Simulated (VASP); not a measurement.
Input of a VASP 6.6.1 run:

INCAR

```
SYSTEM = MnO
  PREC = Accurate
  ENCUT = 700
  EDIFF = 1E-6
  ISMEAR = 0
  SIGMA = 0.05
  LREAL = .False.
  LASPH = .True.
  NELM = 200
  ALGO = Normal
  ISIF = 2
  LWAVE = .False.
  LCHARG = .False.
  ISPIN = 2
  MAGMOM = 4.7 -4.7 0 0
  LORBIT = 11
  LMAXMIX = 4
  LDAU = .True.
  LDAUTYPE = 2
  LDAUL = 2 -1
  LDAUU = 6 0
  LDAUJ = 0 0
  LDAUPRINT = 1
  GGA = CA
  NBANDS = 33
  GGA_COMPAT = .False.
```

The input KPOINTS:

```
regular mesh
0
Gamma
  7 7 7
  0 0 0
```

POSCAR

```
MnO
1.0
    2.6723886600      0.0000000000      2.6723886600
    0.0000000000      2.6723886600      2.6723886600
    0.0000000000      0.0000000000      5.3447773200
Mn O
2 2
Direct
    0.0000000000      0.0000000000      0.0000000000
    0.0000000000      0.0000000000      0.5000000000
    0.5000000000      0.5000000000      0.7500000000
    0.5000000000      0.5000000000      0.2500000000
```

Potentials or basis: VASP PAW LDA potentials, release 64 (Mn_sv, O).

Command:

```sh
$ cat potpaw_LDA.64/Mn_sv/POTCAR potpaw_LDA.64/O/POTCAR > POTCAR
$ mpirun -np 1 vasp_std > vasp.out
```

Problem. Predict the pressure.

Solution. 1.0 GPa.

Problem. Estimate the band gap on the k mesh.

Solution. 2.16 eV.

Eigenvalues of the final occupation matrices:
```csv
site,spin,trace,eigenvalues
site 1 d,1,4.63,0.89 0.89 0.95 0.95 0.95
site 1 d,2,0.19,0.02 0.02 0.05 0.05 0.05
site 2 d,1,0.19,0.02 0.02 0.05 0.05 0.05
site 2 d,2,4.63,0.89 0.89 0.95 0.95 0.95
```

Caveat: an odd mesh through Γ misses points on the zone boundary, where band edges can lie. The state reached can hang on the start; a lower one may exist.

Time and hardware: the LDA+U single point behind this (4 atoms in its input) needed 1.9 min on one MPI rank of AMD EPYC 7R13 (Zen 3). The host was shared with other jobs, which can slow a run.
